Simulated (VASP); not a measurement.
A run of VASP 6.6.1:

Contents of INCAR:

```
SYSTEM = Mg31O32
  ALGO = Normal
  EDIFF = 1E-7
  ENCUT = 520
  GGA = PS
  ISIF = 2
  ISMEAR = -1
  ISPIN = 2
  ISYM = 0
  LASPH = .True.
  LCHARG = .False.
  LORBIT = 11
  LREAL = Auto
  LWAVE = .False.
  MAGMOM = 0 0 0 0.333 0 0 0 0.333 0 0 0 0 0 0.333 0 0.333 0 0 0 0 0 0 0.333 0.333 0 0 0 0 0 0 0 0 0 0 0 0 0 0 0 0 0 0 0 0 0 0 0 0 0 0 0 0 0 0 0 0 0 0 0 0 0 0 0
  NBANDS = 168
  NELECT = 256.0
  NELM = 150
  PREC = Accurate
  SIGMA = 0.05
```

File KPOINTS:

```
Automatic mesh
0
Gamma
  1 1 1
  0.25 0.25 0.25
```

Contents of POSCAR:

```
Mg31O32
1.0
    8.4288080000      0.0000000000      0.0000000000
    0.0000000000      8.4288080000      0.0000000000
    0.0000000000      0.0000000000      8.4288080000
O Mg
32 31
Direct
    0.2487810000      0.0001300000      0.9996660000
    0.2471800000      0.0000870000      0.4996490000
    0.2472150000      0.5001350000      0.9995940000
    0.2349120000      0.5001500000      0.4996680000
    0.7512420000      0.0001050000      0.9996050000
    0.7527870000      0.0001840000      0.4995830000
    0.7527930000      0.5001040000      0.9996220000
    0.7650440000      0.5000550000      0.4995840000
    0.0000190000      0.2488880000      0.9995850000
    0.0000040000      0.2473060000      0.4996440000
    0.0000180000      0.7512980000      0.9996130000
    0.9999160000      0.7529100000      0.4995910000
    0.5000130000      0.2473260000      0.9996650000
    0.4999640000      0.2350440000      0.4996090000
    0.5000020000      0.7529320000      0.9996120000
    0.5000090000      0.7651940000      0.4996420000
    0.9999940000      0.0001360000      0.2484010000
    0.9999860000      0.0000890000      0.7508520000
    0.0000470000      0.5000870000      0.2468190000
    0.9999370000      0.5001030000      0.7524020000
    0.5000060000      0.0000850000      0.2468030000
    0.4999910000      0.0001360000      0.7524290000
    0.5000100000      0.5001440000      0.2345330000
    0.4999890000      0.5001210000      0.7646930000
    0.2497010000      0.2498040000      0.2493120000
    0.2496770000      0.2498030000      0.7499790000
    0.2497020000      0.7504350000      0.2493370000
    0.2496350000      0.7504200000      0.7499450000
    0.7503350000      0.2497860000      0.2492820000
    0.7503070000      0.2497620000      0.7499470000
    0.7503200000      0.7504030000      0.2493050000
    0.7502980000      0.7504460000      0.7498980000
    0.0000350000      0.0000700000      0.9996430000
    0.9999860000      0.0001080000      0.4995950000
    0.9999570000      0.5001250000      0.9996120000
    0.9999720000      0.5000810000      0.4997010000
    0.4999980000      0.0001510000      0.9996320000
    0.4999780000      0.0001240000      0.4996150000
    0.5000350000      0.5000780000      0.9996310000
    0.2516250000      0.2518070000      0.9996790000
    0.2568660000      0.2570130000      0.4996820000
    0.2516280000      0.7484450000      0.9996400000
    0.2569380000      0.7432310000      0.4996400000
    0.7483870000      0.2517480000      0.9996010000
    0.7431560000      0.2568430000      0.4996170000
    0.7483570000      0.7484220000      0.9995910000
    0.7431030000      0.7432110000      0.4995730000
    0.2516250000      0.0001600000      0.2513040000
    0.2515970000      0.0000940000      0.7479840000
    0.2569240000      0.5001550000      0.2565420000
    0.2568630000      0.5001260000      0.7428700000
    0.7483830000      0.0001250000      0.2512210000
    0.7484030000      0.0000570000      0.7479680000
    0.7430880000      0.5000960000      0.2565160000
    0.7430700000      0.5000610000      0.7427010000
    0.9999980000      0.2518220000      0.2512760000
    0.0000070000      0.2517240000      0.7480050000
    0.0000010000      0.7483790000      0.2513420000
    0.9999900000      0.7484260000      0.7479110000
    0.5000110000      0.2569790000      0.2564840000
    0.4999870000      0.2568980000      0.7427920000
    0.4999940000      0.7433800000      0.2564010000
    0.5000070000      0.7433020000      0.7427950000
```

Potentials or basis: VASP PAW PBE potentials, release 64 (O, Mg).

The run is started by

```console
$ cat potpaw_PBE.64/O/POTCAR potpaw_PBE.64/Mg/POTCAR > POTCAR
$ mpirun -np 1 vasp_std > vasp.out
```

Hardware: 1 thread of Intel Xeon 8481C, with other jobs on the host.

Q: Estimate the wall time of this run.

A: It took 39 min on 1 thread of Intel Xeon 8481C, with other jobs on the host, peak memory 1.1 GiB. Counts: scf iterations 18, k points 4.
